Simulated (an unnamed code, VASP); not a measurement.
# La in VASP and in the unnamed code

The input INCAR:

```
  PREC = Accurate
  ENCUT = 520
  EDIFF = 1E-6
  ISMEAR = -1
  SIGMA = 0.1
  LREAL = False
  LASPH = True
  NELM = 100
  ALGO = Normal
  ISIF = 2
  LWAVE = False
  LCHARG = True
  LELF = True
  LVHAR = True
  NBANDS = 30
```

The input KPOINTS:

```
regular mesh
0
Gamma
  10 10 3
```

Contents of POSCAR:

```
La
1.0
    3.5996230182      0.0000000000      0.0000000000
   -1.7998115091      3.1173649778      0.0000000000
    0.0000000000      0.0000000000     11.5524372057
La
4
Direct
    0.0000000000      1.0000000000      0.0000000000
    1.0000000000      1.0000000000      0.5000000000
    0.3333333333      0.6666666667      0.7500000000
    0.6666666667      0.3333333333      0.2500000000
```

Input for the unnamed code:

```yaml
crystal:
  lattice:
    - [3.5996230182, 0.0, 0.0]
    - [-1.7998115091, 3.1173649778, 0.0]
    - [0.0, 0.0, 11.5524372057]
  atoms:
    - { symbol: La, position: [0.0, 1.0, 0.0] }
    - { symbol: La, position: [1.0, 1.0, 0.5] }
    - { symbol: La, position: [0.3333333333, 0.6666666667, 0.75] }
    - { symbol: La, position: [0.6666666667, 0.3333333333, 0.25] }
hamiltonian:
  xc: lda
  pseudopotentials:
    kind: paw
    paw:
      La: "pseudopotentials/La.paw"
basis:
  ecutwfc: 420
  fft_grid_basis: typed
kpoints:
  mp_grid: { grid: [10, 10, 3], shift: [0, 0, 0] }
magnetization:
  spin_polarized: false
scf:
  occupations: { method: fermi_dirac, width: 0.1 }
  lower_state_search: "off"
output:
  stress: true
  write_density: true
  write_potential: true
  elf: true
  volumetric_format: npy
```

Alike in both runs: task single point; functional LDA; k mesh 10 × 10 × 3; occupations fermi-dirac, width 0.1 eV; no spin polarisation.

|  | VASP | unnamed code |
| --- | --- | --- |
| version | VASP 6.6.1 | unnamed code |
| potentials or method | VASP PAW LDA potentials, release 64 (La), cutoff 520 eV | plane waves (420 eV) with PAW, scalar-relativistic |
| valence electrons in the cell | 44 | 44 |

|  | VASP | unnamed code | unnamed code less VASP |
| --- | --- | --- | --- |
| pressure (GPa) | -0.1 | 0.0 | +0.09 |

LDA's correlation is that of Perdew and Zunger in VASP and of Perdew and Wang (1992) in the unnamed code.

Spin-orbit coupling is off throughout.

Run times:

- unnamed code: 6.5 s of wall time on 2 threads of an Arm Neoverse V1, started by `dft run input.yaml --threads 2 --pin off --max-ram 5120MiB --backend cpu --events-out ev --progress --plain --runs-dir out`.

Each time is that of a single run on a shared host, so it is rough. A time includes anything else that the run computed. The unnamed code was a development build. These times show the scale of the cost.
